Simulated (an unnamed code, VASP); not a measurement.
## P in VASP and in the unnamed code

INCAR

```
PREC = Accurate ; ENCUT = 520
EDIFF = 1E-7 ; ISMEAR = -1
SIGMA = 0.05 ; LREAL = False
LASPH = True ; NELM = 60
ALGO = Normal ; ISIF = 2
LWAVE = False ; LCHARG = False
GGA = PE ; NBANDS = 18
```

Contents of KPOINTS:

```
Automatic mesh
0
Gamma
  9 9 7
```

File POSCAR:

```
P
1.0
    1.5909030625     -5.3808526969      0.0000000000
    1.5909030625      5.3808526969      0.0000000000
    0.0000000000      0.0000000000      4.3546255031
P
4
Direct
    0.0944674488      0.9055325512      0.9141610962
    0.5944674488      0.4055325512      0.5858389038
    0.9055325512      0.0944674488      0.0858389038
    0.4055325512      0.5944674488      0.4141610962
```

Input for the unnamed code:

```yaml
crystal:
  lattice:
    - [1.5909030625, -5.3808526969, 0.0]
    - [1.5909030625, 5.3808526969, 0.0]
    - [0.0, 0.0, 4.3546255031]
  atoms:
    - { symbol: P, position: [0.0944674488, 0.9055325512, 0.9141610962] }
    - { symbol: P, position: [0.5944674488, 0.4055325512, 0.5858389038] }
    - { symbol: P, position: [0.9055325512, 0.0944674488, 0.0858389038] }
    - { symbol: P, position: [0.4055325512, 0.5944674488, 0.4141610962] }
hamiltonian:
  xc: pbe
  pseudopotentials:
    kind: paw
    paw:
      P: "pseudopotentials/P.paw"
basis:
  ecutwfc: 420
  fft_grid_basis: typed
kpoints:
  mp_grid: { grid: [9, 9, 7], shift: [0, 0, 0] }
magnetization:
  spin_polarized: false
scf:
  occupations: { method: fermi_dirac, width: 0.05 }
output:
  stress: true
```

Alike in both runs: task single point; functional PBE; k mesh 9 × 9 × 7; occupations fermi-dirac, width 0.05 eV; no spin polarisation.

```csv
,VASP,unnamed code
version,VASP 6.6.1,unnamed code
potentials or method,"VASP PAW PBE potentials, release 64 (P)","plane waves (420 eV) with PAW, scalar-relativistic"
plane-wave cutoff (eV),520,420
valence electrons in the cell,20,20
```

```csv
,VASP,unnamed code,unnamed code less VASP
pressure (GPa),11.1,11.5,+0.44
"traceless stress, the component that is largest in VASP (GPa)",2.50,2.49,-0.004
```

The functional is the same, so the differences come from potentials, cutoffs and numerics.
